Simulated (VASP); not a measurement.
Bi2H3, 5 atoms in the cell. It takes space group R-3m (No. 166, trigonal). The conventional cell has a = 3.428 Å, b = 3.428 Å, c = 23.837 Å, α = 90.00°, β = 90.00°, γ = 120.00°. Within 3.2 Å of Bi (site symmetry 3m) lie 6 H at 2.40 to 2.54 Å. H (site symmetry -3m) has 6 Bi at 2.54 Å and 12 H at 3.43 to 3.55 Å within 3.6 Å. H (site symmetry 3m) has 3 Bi at 2.40 Å and 3 H at 2.84 Å within 3.2 Å. 

* Program: VASP 6.6.1
* Task: single point
* Functional: PBE
* Potentials or basis: VASP PAW PBE potentials, release 64 (Bi_d, H)
* Cutoff: 520 eV
* k mesh: 6 × 6 × 6
* Occupations: gaussian, width 0.1 eV
* Spin: no spin polarisation
* Dipole correction: no
* Further INCAR settings: ALGO = Normal; EDIFF = 1e-06; NBANDS = 24

Potentials or basis: VASP PAW PBE potentials, release 64 (Bi_d, H).

The run is started by

```sh
$ cat potpaw_PBE.64/Bi_d/POTCAR potpaw_PBE.64/H/POTCAR > POTCAR
$ mpirun -np 1 vasp_std > vasp.out
```

Hardware: 1 thread of Intel(R) Xeon(R) Platinum 8175M CPU @ 2.50GHz (Skylake/Cascade Lake) (shared host).

Q: How long does it take, and how much memory?

A: Run time: 5 min on 1 thread of Intel(R) Xeon(R) Platinum 8175M CPU @ 2.50GHz (Skylake/Cascade Lake) (shared host), peak memory 0.54 GiB. Counts: scf iterations 12, k points 32.
